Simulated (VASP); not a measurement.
Cs6Ga17 (a cell with a defect): single point with LDA

System: Cs6Ga17 (a cell with a defect).

```
Cs Ga
1.0
    -3.16177    3.16177    7.82851
     3.16177   -3.16177    7.82851
     6.32354    6.32354  -15.65701
Cs Ga
6 17
Direct
  0.99318 0.01371 0.00394
  0.37952 0.87784 0.24866
  0.13611 0.65133 0.25341
  0.00150 0.98514 0.49371
  0.37254 0.87298 0.75166
  0.12357 0.61734 0.74115
  0.61585 0.31216 0.34884
  0.66680 0.37815 0.14504
  0.07743 0.36797 0.35585
  0.49948 0.50475 0.00158
  0.78538 0.55914 0.39865
  0.42603 0.21734 0.10133
  0.79384 0.98963 0.11766
  0.61549 0.91832 0.15130
  0.61415 0.30817 0.84869
  0.68535 0.39076 0.64710
  0.61043 0.90946 0.64825
  0.07693 0.38612 0.84263
  0.47366 0.49145 0.48404
  0.78691 0.57470 0.90288
  0.45958 0.23063 0.61865
  0.77956 0.98070 0.60216
  0.00319 0.21780 0.88768
```

```yaml
Program: VASP 6.6.1
Task: single point
Functional: LDA
Potentials_or_basis: VASP PAW LDA potentials, release 64 (Cs_sv, Ga_d)
Cutoff: 400 eV
k_mesh: 3 × 3 × 2
Occupations: gaussian, width 0.1 eV
Spin: no spin polarisation
```

```
Pressure               : -2.6 GPa
Largest force          : 0.020 eV/Å
Band gap on the k mesh : zero (an odd number of electrons rules out a gap without spin polarisation)
```

Forces on the atoms (eV/Å):
```
Cs  -0.004  0.006  0.001
Cs  -0.005 -0.003 -0.003
Cs  -0.004  0.000  0.002
Cs   0.003  0.000  0.002
Cs  -0.005 -0.011 -0.002
Cs  -0.001  0.001 -0.001
Ga   0.004  0.007 -0.009
Ga   0.006 -0.001  0.017
Ga   0.003  0.014  0.002
Ga  -0.005  0.009 -0.004
Ga   0.005  0.000  0.009
Ga   0.000 -0.003 -0.014
Ga  -0.004 -0.006  0.002
Ga  -0.002 -0.003 -0.012
Ga   0.010 -0.002 -0.005
Ga  -0.001 -0.003  0.009
Ga  -0.010  0.005 -0.009
Ga   0.004  0.007  0.004
Ga   0.010 -0.008  0.001
Ga   0.003 -0.004  0.005
Ga   0.002 -0.019 -0.005
Ga  -0.010  0.002  0.006
Ga   0.004  0.013  0.002
```

Stress tensor (GPa, compression positive):
```
-2.49  0.01  0.02
 0.01 -1.58  0.23
 0.02  0.23 -3.62
```

Levels at points of the mesh, in eV from the Fermi level:
```csv
k point,band 134,band 135,band 136,band 137,band 138,band 139,band 140,band 141
"(0.00, 0.00, 0.00)",-0.57,-0.39,-0.25,-0.19,0.09,0.33,0.47,0.61
"(0.00, 0.00, 0.50)",-0.74,-0.59,-0.44,-0.29,-0.05,0.56,0.78,1.04
```

Wall time 25 min on 1 thread of Intel(R) Xeon(R) Platinum 8488C (Sapphire Rapids), on a shared host, peak memory 0.84 GiB.

Caveat: spin-orbit coupling is left out, which moves the levels of the heavy elements.
